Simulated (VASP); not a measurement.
**MgS: single point with LDA**

The system is MgS.

```xyz
2
Lattice="0.0000 2.7259 2.7259 2.7259 0.0000 2.7259 2.7259 2.7259 0.0000" Properties=species:S:1:pos:R:3 pbc="T T T"
Mg    0.0000    0.0000    0.0000
S     2.7259    2.7259    2.7259
```

This cell differs from its parent crystal: strained.

| Property | Result |
| --- | --- |
| Program | VASP 6.6.1 |
| Task | single point |
| Functional | LDA |
| Potentials or basis | VASP PAW LDA potentials, release 64 (Mg, S) |
| Cutoff | 600 eV |
| k mesh | 8 × 8 × 8 |
| Occupations | gaussian, width 0.02 eV |
| Spin | no spin polarisation |

```
Pressure               : -10.9 GPa
Band gap on the k mesh : 2.25 eV (least direct gap 2.50 eV)
```

Levels at points of the mesh, in eV from the valence-band top:
```tsv
k point	band 2	band 3	band 4	band 5	band 6	band 7
(0.00, 0.00, 0.00)	0.00	0.00	0.00	2.50	7.88	7.88
(0.50, 0.00, 0.00)	-4.22	-0.45	-0.45	4.16	6.55	6.55
(0.50, 0.50, 0.00)	-3.57	-1.42	-1.42	2.25	4.62	10.49
```

It took 28 s on 1 thread of AMD EPYC 7571, on a shared host, peak memory 0.12 GiB.

Caveat: the cell differs from its parent crystal (strained); the cell stands under tension. A k mesh can miss the band edges.
